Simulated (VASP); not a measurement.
# NaH (Fm-3m) in VASP: settings compared, part 2 of 2

VASP 6.6.1. The steps go on from the part before.

## 4. Single point, r2SCAN (15.11 Å³/atom)

Contents of POSCAR:

```
NaH
1.0
    0.0000000000      2.4721089453      2.4721089453
    2.4721089453      0.0000000000      2.4721089453
    2.4721089453      2.4721089453      0.0000000000
Na H
1 1
Direct
    0.0000000000      0.0000000000      0.0000000000
    0.5000000000      0.5000000000      0.5000000000
```

Contents of INCAR.step1:

```
SYSTEM = NaH
PREC = Accurate ; ENCUT = 550
ISMEAR = -1 ; SIGMA = 0.03
LREAL = .False. ; LASPH = .True.
NELM = 120 ; NBANDS = 11
GGA = PE ; ALGO = Normal
EDIFF = 1E-5 ; LWAVE = .True.
LCHARG = .False. ; GGA_COMPAT = .False.
```

Contents of INCAR.step2:

```
SYSTEM = NaH
PREC = Accurate ; ENCUT = 550
EDIFF = 1E-6 ; ISMEAR = -1
SIGMA = 0.03 ; LREAL = .False.
LASPH = .True. ; NELM = 120
ALGO = Normal ; ISIF = 2
LWAVE = .False. ; LCHARG = .True.
METAGGA = R2SCAN ; LMIXTAU = .True.
LELF = .True. ; LVHAR = .True.
NBANDS = 11 ; ISTART = 1
GGA_COMPAT = .False.
```

Contents of KPOINTS:

```
Automatic mesh
0
Gamma
  9 9 9
  0 0 0
```

Potentials or basis: VASP PAW PBE potentials, release 64 (Na_pv, H).

On the command line:

```bash
$ cat potpaw_PBE.64/Na_pv/POTCAR potpaw_PBE.64/H/POTCAR > POTCAR
$ cp INCAR.step1 INCAR
$ mpirun -np 1 vasp_std > vasp.out
$ cp INCAR.step2 INCAR
$ mpirun -np 1 vasp_std > vasp.out
```

OUTCAR:

```text
SYSTEM = NaH
   PREC = Accurate
   ENCUT = 550
   EDIFF = 1E-6
   ISMEAR = -1
   LREAL = .False.
   LASPH = .True.
   NELM = 120
   ISIF = 2
   METAGGA = R2SCAN
   ISTART = 1

 ion  position               nearest neighbor table
   1  0.000  0.000  0.000-
   2  0.500  0.500  0.500-

  LATTYP: Found a face centered cubic cell.
 ALAT       =     4.9442178906

  Lattice vectors:

 A1 = (   0.0000000000,   2.4721089453,   2.4721089453)
[... 520 lines left out ...]

------------------------ aborting loop because EDIFF is reached ----------------------------------------

  FORCE on cell =-STRESS in cart. coord.  units (eV):
  Direction    XX          YY          ZZ          XY          YZ          ZX
  --------------------------------------------------------------------------------------
  -------------------------------------------------------------------------------------
  Total       -0.3922118     -0.3922118     -0.3922118     -0.0000000     -0.0000000      0.0000000
  in kB      -20.7968928    -20.7968928    -20.7968928     -0.0000000     -0.0000000      0.0000000
  external PRESSURE =     -20.7968928 kB  Pullay stress =       0.0000000 kB

 VOLUME and BASIS-vectors are now :
 -----------------------------------------------------------------------------
  energy-cutoff  :      550.00
  volume of cell :       30.22
      direct lattice vectors                 reciprocal lattice vectors
     0.000000000  2.472108945  2.472108945    -0.202256458  0.202256458  0.202256458
     2.472108945  0.000000000  2.472108945     0.202256458 -0.202256458  0.202256458
     2.472108945  2.472108945  0.000000000     0.202256458  0.202256458 -0.202256458

 POSITION                                       TOTAL-FORCE (eV/Angst)
 -----------------------------------------------------------------------------------
      0.00000      0.00000      0.00000         0.000000      0.000000      0.000000
      2.47211      2.47211      2.47211         0.000000      0.000000     -0.000000
 -----------------------------------------------------------------------------------
    total drift:                               -0.000000     -0.000000     -0.000000

  FREE ENERGIE OF THE ION-ELECTRON SYSTEM (eV)
  ---------------------------------------------------
  free  energy   TOTEN  =        -7.5833261330 eV

  energy  without entropy=       -7.5833261330  energy(sigma->0) =       -7.58332613
```

OUTCAR.step1:

```text
SYSTEM = NaH
   PREC = Accurate
   ENCUT = 550
   ISMEAR = -1
   LREAL = .False.
   LASPH = .True.
[... 556 lines left out ...]
      0.00000      0.00000      0.00000         0.000000      0.000000      0.000000
      2.47211      2.47211      2.47211        -0.000000      0.000000     -0.000000
 -----------------------------------------------------------------------------------
    total drift:                               -0.000000     -0.000000     -0.000000

  FREE ENERGIE OF THE ION-ELECTRON SYSTEM (eV)
  ---------------------------------------------------
  free  energy   TOTEN  =        -5.0788574875 eV

  energy  without entropy=       -5.0788574875  energy(sigma->0) =       -5.07885749
```

OSZICAR.step1:

```text
N       E                     dE             d eps       ncg     rms          rms(c)
DAV:   1     0.362918409893E+02    0.36292E+02   -0.47537E+03   776   0.753E+02
DAV:   2    -0.426242745807E+01   -0.40554E+02   -0.39778E+02   794   0.189E+02
DAV:   3    -0.549486461192E+01   -0.12324E+01   -0.12311E+01   955   0.324E+01
DAV:   4    -0.550226229868E+01   -0.73977E-02   -0.73969E-02   903   0.254E+00
DAV:   5    -0.550233231123E+01   -0.70013E-04   -0.70011E-04   894   0.251E-01    0.314E+00
DAV:   6    -0.516192942282E+01    0.34040E+00   -0.34647E-01   896   0.267E+00    0.143E+00
DAV:   7    -0.507370831262E+01    0.88221E-01   -0.32849E-01   872   0.206E+00    0.360E-01
DAV:   8    -0.507899058019E+01   -0.52823E-02   -0.10839E-02   830   0.927E-01    0.724E-02
DAV:   9    -0.507886536138E+01    0.12522E-03   -0.12941E-03   928   0.359E-01    0.227E-02
DAV:  10    -0.507885359389E+01    0.11767E-04   -0.69777E-05   850   0.517E-02    0.468E-03
DAV:  11    -0.507885748747E+01   -0.38936E-05   -0.69973E-06   868   0.117E-02
   1 F= -.50788575E+01 E0= -.50788575E+01  d E =-.880325E-11
```

Wall time 47 s (1 thread of Intel Xeon Platinum 8259CL at 2.50GHz (Skylake/Cascade Lake), shared host); peak memory 0.16 GiB.

Results:

* Free energy: -7.5833 eV
* Pressure: -2.1 GPa
* Band gap on the k mesh: 4.53 eV (least direct gap 5.19 eV)

Levels at points of the mesh, in eV from the valence-band top:
| k point | band 2 | band 3 | band 4 | band 5 | band 6 | band 7 |
| --- | --- | --- | --- | --- | --- | --- |
| (0.00, 0.00, 0.00) | -22.98 | -22.98 | -3.31 | 10.88 | 15.90 | 15.90 |

Caveat: the PAW data sets were made with another functional, which shifts forces and pressure a little; an odd mesh through Γ misses points on the zone boundary, where band edges can lie.

## 5. Summary

| level | potentials or basis | cell | cutoff (eV) | gap on the mesh (eV) | pressure (GPa) |
| --- | --- | --- | --- | --- | --- |
| LDA | VASP PAW LDA potentials, release 64 (Na_pv, H) | a = 3.496 Å, angles 60.0°, 2 atoms | 500 | 3.60 | -3.3 |
| r2SCAN | VASP PAW PBE potentials, release 64 (Na_pv, H) | a = 3.451 Å, angles 60.0°, 2 atoms | 550 | 4.61 | -1.3 |
| r2SCAN | VASP PAW PBE potentials, release 64 (Na_pv, H) | a = 3.496 Å, angles 60.0°, 2 atoms | 550 | 4.53 | -2.1 |

Alike in all rows: task single point; no spin polarisation; k mesh 9 × 9 × 9; smearing fermi-dirac 0.03 eV.

Caveats: an odd mesh through Γ misses points on the zone boundary, where band edges can lie; the PAW data sets were made with another functional, which shifts forces and pressure a little (at least some runs); the cell stands under tension (at least some runs).

Absolute energies hang on the potentials; compare differences alone.
